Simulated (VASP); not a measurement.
The system is Ga2SnO2.

```
CELL_PARAMETERS angstrom
3.40000 0.00000 0.00000
-1.70000 2.94449 0.00000
0.00000 0.00000 8.00000
ATOMIC_POSITIONS crystal
Ga 0.66667 0.33333 0.33000
Ga 0.33333 0.66667 0.67000
Sn 0.00000 0.00000 0.00000
O 0.33333 0.66667 0.14000
O 0.66667 0.33333 0.86000
```

```yaml
Program: VASP 6.6.1
Task: relaxation of cell and atoms
Functional: PBE
Potentials_or_basis: VASP PAW PBE potentials, release 64 (Ga_d, Sn_d, O)
Cutoff: 600 eV
k_mesh: 4 × 4 × 2
Occupations: gaussian, width 0.15 eV
Spin: no spin polarisation
```

At the start: pressure 9.9 GPa; volume 16.02 Å³/atom.

Q: How do energy, volume and symmetry change on relaxing?

A: Over 27 steps the energy falls by 343.1 meV/atom and the volume is 16.03 Å³/atom (+0.1 %); space group P-3m1 (No. 164, to 0.1 Å) before and after.

Step by step:
| step | energy change (eV) | largest force (eV/Å) | pressure (GPa) | volume (Å³) |
| --- | --- | --- | --- | --- |
| 1 | 0.0000 | 0.7963 | 9.90 | 80.09 |
| 2 | -0.3357 | 0.7785 | -2.08 | 92.11 |
| 3 | -0.3439 | 0.7698 | -0.83 | 90.28 |
| 4 | -0.4202 | 0.8324 | -0.83 | 90.27 |
| 5 | -0.6247 | 0.7355 | -1.43 | 90.13 |
| 6 | -0.8205 | 0.3342 | -4.38 | 89.47 |
| 7 | -0.9977 | 0.8998 | 1.75 | 86.74 |
| 8 | -0.8766 | 0.1739 | -5.15 | 88.97 |
| 9 | -0.9670 | 0.1658 | -3.52 | 86.35 |
| 10 | -1.0591 | 0.5623 | 1.63 | 81.13 |
| 11 | -1.0595 | 0.5006 | 1.09 | 81.55 |
| 12 | -1.0595 | 0.5218 | 1.28 | 81.40 |
| 13 | -1.0788 | 0.5628 | 2.04 | 80.70 |
| 14 | -1.0852 | 0.6288 | 2.99 | 80.00 |
| 15 | -1.1175 | 0.5023 | 2.12 | 80.61 |
| 16 | -1.1661 | 0.4091 | 0.14 | 82.21 |
| 17 | -1.1709 | 0.4338 | -0.52 | 82.83 |
| 18 | -1.2254 | 0.4035 | -1.22 | 83.34 |
| 19 | -1.3695 | 0.3377 | -3.22 | 84.88 |
| 20 | -1.4965 | 0.1940 | -6.14 | 87.94 |
| 21 | -1.5543 | 0.2727 | -5.36 | 86.81 |
| 22 | -1.6043 | 0.3712 | -3.27 | 84.55 |
| 23 | -1.6465 | 0.3791 | -2.34 | 83.41 |
| 24 | -1.7019 | 0.4074 | 0.29 | 80.62 |
| 25 | -1.7038 | 0.4111 | 1.04 | 79.95 |
| 26 | -1.7142 | 0.1567 | 0.35 | 80.09 |
| 27 | -1.7155 | 0.0245 | -0.01 | 80.17 |

Final structure:
```
Ga Sn O
1.0
     3.10518    0.00000    0.00000
    -1.55259    2.68916    0.00000
     0.00000    0.00000    9.60025
Ga Sn O
2 1 2
Cartesian
  1.5526 0.8964 3.5596
  0.0000 1.7928 6.0407
  0.0000 0.0000 0.0000
  0.0000 1.7928 2.6514
  1.5526 0.8964 6.9489
```

Caveat: the k points lie up to 0.58 Å⁻¹ apart in the final cell, too coarse for converged energies and pressures of a metal; a cell axis changed by over 15 % at a fixed basis, so the end point is rough.

Cost: the PBE cell relaxation behind this (5 atoms in its input) took 19 min of wall time on one MPI rank of Intel Xeon 8259CL. Launch command: `mpirun -np 1 vasp_std > vasp.out`. The host was shared, so the time is rough.
